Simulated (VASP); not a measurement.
# Ga (Cmcm) in VASP: single point with PBE0

Aim: the single point of Ga with PBE0.

All numbers are computed with VASP 6.6.1; they aren't measurements. Logs are shortened: lines on timing, memory, paths and dates and some standing lists are left out, and cuts for length are marked.

## 1. The cell of the first run

The structure is orthorhombic, space group Cmcm (No. 63). The conventional cell has a = 2.957 Å, b = 8.289 Å, c = 3.232 Å, α = 90.00°, β = 90.00°, γ = 90.00°. Ga (site symmetry m2m) has 10 Ga at 2.73 to 3.23 Å within 3.6 Å.

## 2. Single point, PBE0

Input file POSCAR:

```
Ga
1.0
    1.4784385925     -4.1447261231      0.0000000000
    1.4784385925      4.1447261231      0.0000000000
    0.0000000000      0.0000000000      3.2321726471
Ga
2
Direct
    0.1330000000      0.8670000000      0.7500000000
    0.8670000000      0.1330000000      0.2500000000
```

Input file INCAR.step1:

```
SYSTEM = Ga
PREC     = Accurate       ! precision mode
ENCUT    = 520            ! plane-wave cutoff, eV
EDIFF    = 1E-5           ! SCF threshold, eV
ISMEAR   = -1             ! smearing method
SIGMA    = 0.05           ! smearing width, eV
LREAL    = .FALSE.        ! projectors in reciprocal space
LASPH    = .TRUE.         ! aspherical terms in the spheres
NELM     = 100            ! most SCF steps
ALGO     = Normal         ! electronic algorithm
ISIF     = 2              ! what is computed and relaxed
LWAVE    = .TRUE.         ! write WAVECAR
GGA      = PE             ! functional
NBANDS   = 20             ! bands
KPAR     = 2
```

Input file INCAR.step2:

```
SYSTEM = Ga
PREC     = Accurate       ! precision mode
ENCUT    = 520            ! plane-wave cutoff, eV
EDIFF    = 1E-7           ! SCF threshold, eV
ISMEAR   = -1             ! smearing method
SIGMA    = 0.05           ! smearing width, eV
LREAL    = .FALSE.        ! projectors in reciprocal space
LASPH    = .TRUE.         ! aspherical terms in the spheres
NELM     = 100            ! most SCF steps
ALGO     = Normal         ! electronic algorithm
ISIF     = 2              ! what is computed and relaxed
LWAVE    = .FALSE.        ! write WAVECAR
LCHARG   = .TRUE.         ! write CHGCAR
GGA      = PE             ! functional
LHFCALC  = .TRUE.         ! exact exchange
AEXX     = 0.25           ! exact-exchange fraction
PRECFOCK = Normal       
LVHAR    = .TRUE.       
ISTART   = 1            
NBANDS   = 20             ! bands
KPAR     = 2
```

Input file KPOINTS:

```
regular mesh
0
G
  6 6 4
  0 0 0
```

Potentials or basis: VASP PAW PBE potentials, release 64 (Ga_d).

Command:

```bash
cat potpaw_PBE.64/Ga_d/POTCAR > POTCAR
cp INCAR.step1 INCAR
mpirun -np 2 vasp_std > vasp.out
cp INCAR.step2 INCAR
mpirun -np 2 vasp_std > vasp.out
```

OUTCAR:

```text
SYSTEM = Ga
   PREC = Accurate
   ENCUT = 520
   EDIFF = 1E-7
   ISMEAR = -1
   LREAL = .FALSE.
   LASPH = .TRUE.
   NELM = 100
   ISIF = 2
   GGA = PE
   LHFCALC = .TRUE.
   AEXX = 0.25
   PRECFOCK = Normal
   ISTART = 1

 ion  position               nearest neighbor table
   1  0.133  0.867  0.750-   2 2.73   2 2.73
   2  0.867  0.133  0.250-   1 2.73   1 2.73

  LATTYP: Found a base centered orthorhombic cell.
 ALAT       =     2.9568771850
 B/A-ratio  =     2.8034482759
 C/A-ratio  =     1.0931034483

  Lattice vectors:

 A1 = (   1.4784385925,  -4.1447261231,   0.0000000000)
 A2 = (   1.4784385925,   4.1447261231,   0.0000000000)
 A3 = (   0.0000000000,   0.0000000000,   3.2321726471)

Analysis of symmetry for initial positions (statically):
=====================================================================
 Subroutine PRICEL returns:
 Original cell was already a primitive cell.

 Routine SETGRP: Setting up the symmetry group for a
 base centered orthorhombic supercell.

 Subroutine GETGRP returns: Found  8 space group operations
 (whereof  4 operations were pure point group operations)
 out of a pool of  8 trial point group operations.

The static configuration has the point symmetry C_2h.
 The point group associated with its full space group is D_2h.

Analysis of symmetry for dynamics (positions and initial velocities):
=====================================================================
 Subroutine PRICEL returns:
 Original cell was already a primitive cell.

 Routine SETGRP: Setting up the symmetry group for a
 base centered orthorhombic supercell.

 Subroutine GETGRP returns: Found  8 space group operations
 (whereof  4 operations were pure point group operations)
 out of a pool of  8 trial point group operations.

The dynamic configuration has the point symmetry C_2h.
 The point group associated with its full space group is D_2h.

 Subroutine INISYM returns: Found  8 space group operations
 (whereof  4 operations are pure point group operations),
 and found     1 'primitive' translations

----------------------------------------------------------------------------------------

                                     Primitive cell

  volume of cell :      39.6117

  direct lattice vectors                    reciprocal lattice vectors
[... 90 lines left out ...]
   NSW    =      0    number of steps for IOM
   IBRION =     -1    ionic relax: 0-MD 1-quasi-New 2-CG
   NFREE  =      0    steps in history (QN), initial steepest desc. (CG)
   ISIF   =      2    stress and relaxation
   ISYM   =      3    0-nonsym 1-usesym 2-fastsym
   POTIM  = 0.5000    time-step for ionic-motion
   TEBEG  =    0.0;   TEEND  =   0.0 temperature during run
   PSTRESS=    0.0 pullay stress
   NELECT =      26.0000    total number of electrons
   NUPDOWN=      -1.0000    fix difference up-down
   EMIN   =  10.00;   EMAX   =-10.00  energy-range for DOS
   EFERMI =   0.00;   METHOD = LEGACY
   ISMEAR =    -1;   SIGMA  =   0.05  broadening in eV -4-tet -1-fermi 0-gaus
   EFERMI_NEDOS =   21; number of points for ismear=-14 and -15
   IALGO  =     38    algorithm
   IMIX   =      1    mixing-type and parameters
     AMIX     =   0.40;   BMIX     =  1.00
     AMIX_MAG =   1.60;   BMIX_MAG =  1.00
  volume/ion in A,a.u.               =      19.81       133.66
  Fermi-wavevector in a.u.,A,eV,Ry     =   1.422737  2.688584 27.540661  2.024181
  Thomas-Fermi vector in A             =   2.543409
   LORBIT       =      0    0 simple, 1 ext, 2 COOP (PROOUT), +10 PAW based schemes
   GGA     = PE    functional components
   LHFCALC =     T    Hartree Fock is set to
   PRECFOCK=normal    Normal, Fast or Accurate (Low or Medium for compatibility)
   ENCUT4O =  -1.0   cutoff for four orbital integrals eV
   NKREDX  =     1    reduce k-point grid by
   NKREDY  =     1    reduce k-point grid by
   NKREDZ  =     1    reduce k-point grid by
   AEXX    =    0.2500 exact exchange contribution
   HFSCREEN=    0.0000 screening length (either q_TF or 0.3 A-1)
   HFSCREENC=   0.0000 screening length for correlation (either q_TF or 0.3 A-1)
   ENCUTFOCK=  -1.0 apply spherical cutoff to Coloumb kernel
   IVDW    =     0    specifies the selected vdW correction
   LEPSILON=     F    determine dielectric tensor
   LRPA    =     F    only Hartree local field effects (RPA)
 non-spin polarized calculation
  energy-cutoff  :      520.00
  volume of cell :       39.61
 maximum number of plane-waves:      1088
 NGX is ok and might be reduce to    36

 number of electron      26.0000016 magnetization

 Free energy of the ion-electron system (eV)
  ---------------------------------------------------
  ext. energy  EPLUGINS =         0.00000000
  ---------------------------------------------------
  free energy    TOTEN  =        -7.17427599 eV

  energy without entropy =       -7.17270242  energy(sigma->0) =       -7.17348920

 E-fermi :   5.0326     XC(G=0):  -8.4535

 val. band max:        4.5181172040   @ k =   0.1667   0.1667   0.2500
 cond. band min:       5.0876179377   @ k =   0.1667   0.1667   0.2500
 fundamental gap:      0.5695007337
 Fermi energy:         5.0325993929

 k-point     1 :       0.0000    0.0000    0.0000
  band No.  band energies     occupation
      1     -13.3524      2.00000
      2     -13.3408      2.00000
      3     -13.2749      2.00000
      4     -13.2478      2.00000
      5     -13.0949      2.00000
      6     -13.0892      2.00000
[... 541 lines left out ...]
     19      18.2477      0.00000
     20      20.6652      0.00000

 [... further k-points ...]

------------------------ aborting loop because EDIFF is reached ----------------------------------------

  FORCE on cell =-STRESS in cart. coord.  units (eV):
  Direction    XX          YY          ZZ          XY          YZ          ZX
  --------------------------------------------------------------------------------------
  -------------------------------------------------------------------------------------
  Total       -1.6488049     -1.6356418      0.2414396      0.0000000      0.0000000      0.0000000
  in kB      -66.6893029    -66.1568956      9.7655190      0.0000000      0.0000000      0.0000000
  external PRESSURE =     -41.0268932 kB  Pullay stress =       0.0000000 kB

 VOLUME and BASIS-vectors are now :
 -----------------------------------------------------------------------------
  energy-cutoff  :      520.00
  volume of cell :       39.61
      direct lattice vectors                 reciprocal lattice vectors
     1.478438593 -4.144726123  0.000000000     0.338194635 -0.120635233  0.000000000
     1.478438593  4.144726123  0.000000000     0.338194635  0.120635233  0.000000000
     0.000000000  0.000000000  3.232172647     0.000000000  0.000000000  0.309389414

 POSITION                                       TOTAL-FORCE (eV/Angst)
 -----------------------------------------------------------------------------------
      1.47844      3.04223      2.42413         0.000000     -0.445044     -0.000000
      1.47844     -3.04223      0.80804         0.000000      0.445044      0.000000
 -----------------------------------------------------------------------------------
    total drift:                               -0.000000     -0.000000     -0.000000

  FREE ENERGIE OF THE ION-ELECTRON SYSTEM (eV)
  ---------------------------------------------------
  free  energy   TOTEN  =        -7.1742759890 eV

  energy  without entropy=       -7.1727024173  energy(sigma->0) =       -7.17348920
```

OSZICAR.step1:

```text
N       E                     dE             d eps       ncg     rms          rms(c)
DAV:   1     0.132585530814E+03    0.13259E+03   -0.13103E+04  1620   0.242E+03
DAV:   2     0.597374561839E+01   -0.12661E+03   -0.12368E+03  1588   0.384E+02
DAV:   3    -0.566188587835E+01   -0.11636E+02   -0.11582E+02  1780   0.956E+01
DAV:   4    -0.584452390991E+01   -0.18264E+00   -0.18255E+00  1768   0.133E+01
DAV:   5    -0.584748829578E+01   -0.29644E-02   -0.29641E-02  1828   0.166E+00    0.130E+00
DAV:   6    -0.580702488070E+01    0.40463E-01   -0.80787E-02  2100   0.452E+00    0.689E-01
DAV:   7    -0.579897333712E+01    0.80515E-02   -0.17003E-02  2196   0.173E+00    0.192E-01
DAV:   8    -0.579815058617E+01    0.82275E-03   -0.21412E-03  1684   0.643E-01    0.191E-02
DAV:   9    -0.579816839212E+01   -0.17806E-04   -0.96037E-05  1868   0.971E-02    0.794E-03
DAV:  10    -0.579816997715E+01   -0.15850E-05   -0.63075E-06   992   0.313E-02
   1 F= -.57981700E+01 E0= -.57953206E+01  d E =-.569876E-02
```

Run time: 2.2 h. Hardware: 2 MPI ranks of Intel Xeon Platinum 8375C at 2.90GHz (Ice Lake), shared host; peak memory 0.2 GiB.

Results:

- Free energy: -7.1743 eV
- Pressure: -4.1 GPa
- Largest force: 0.445 eV/Å
- Band gap on the k mesh: zero (bands 13 and 14 overlap by 10.82 eV)

Forces on the atoms (eV/Å):
```
Ga   0.000 -0.445  0.000
Ga   0.000  0.445  0.000
```

Caveat: the k points lie up to 0.49 Å⁻¹ apart, too coarse for converged energies and pressures of a metal; the PAW data sets were made with another functional, which shifts forces and pressure a little.

The gap in the log of VASP goes by the Fermi energy; the results here count the filled bands.